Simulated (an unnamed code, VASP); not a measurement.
# Two plane-wave programs on CdSeS4

```
Cd Se S
1.0
     4.97906    0.00000    0.00000
    -2.48953    4.31199    0.00000
     0.00000    0.00000    7.60210
Cd Se S
1 1 4
Direct
  0.33333 0.66667 0.00000
  0.00000 0.00000 0.00000
  0.66667 0.33333 0.00000
  0.94479 0.47240 0.50000
  0.52760 0.47240 0.50000
  0.52760 0.05521 0.50000
```

Change from the starting cell: species swapped into the EuAlAg4 type (P-6m2, No. 187).

Alike in both runs: task relaxation of cell and atoms; functional PBE; k mesh 12 × 12 × 6; occupations gaussian, width 0.1 eV; no spin polarisation.

|  | VASP | unnamed code |
| --- | --- | --- |
| version | VASP 6.6.1 | unnamed code |
| potentials or method | VASP PAW PBE potentials, release 64 (Cd, Se, S) | scalar-relativistic, plane waves, PAW |
| plane-wave cutoff (eV) | 600 | 420 |
| valence electrons in the cell | 42 | 60 |

```tsv
	VASP	unnamed code	unnamed code less VASP
gap on the k mesh at the Fermi level, each at its own relaxed structure (eV)	0.05	0.04	-0.012
relaxed volume (Å³/atom)	27.27	27.20	-0.071
relaxed length of the cell vector where the two differ most in proportion (Å)	4.985	4.979	-0.0064
```

VASP's potentials hold 42 valence electrons a cell and the unnamed code's 60, so a difference there can come from the potentials and not from the codes.

Time and hardware:

- unnamed code: 77 s of wall time on 1 thread of an Arm Neoverse V2, started by `dft run input.yaml --threads 1 --pin off --max-ram 2560MiB --backend cpu --events-out ev --progress --plain --runs-dir out`.

Each time is that of a single run on a shared host, so it is rough. The unnamed code's time covers its whole relaxation, of 2 steps. The unnamed code was a development build.
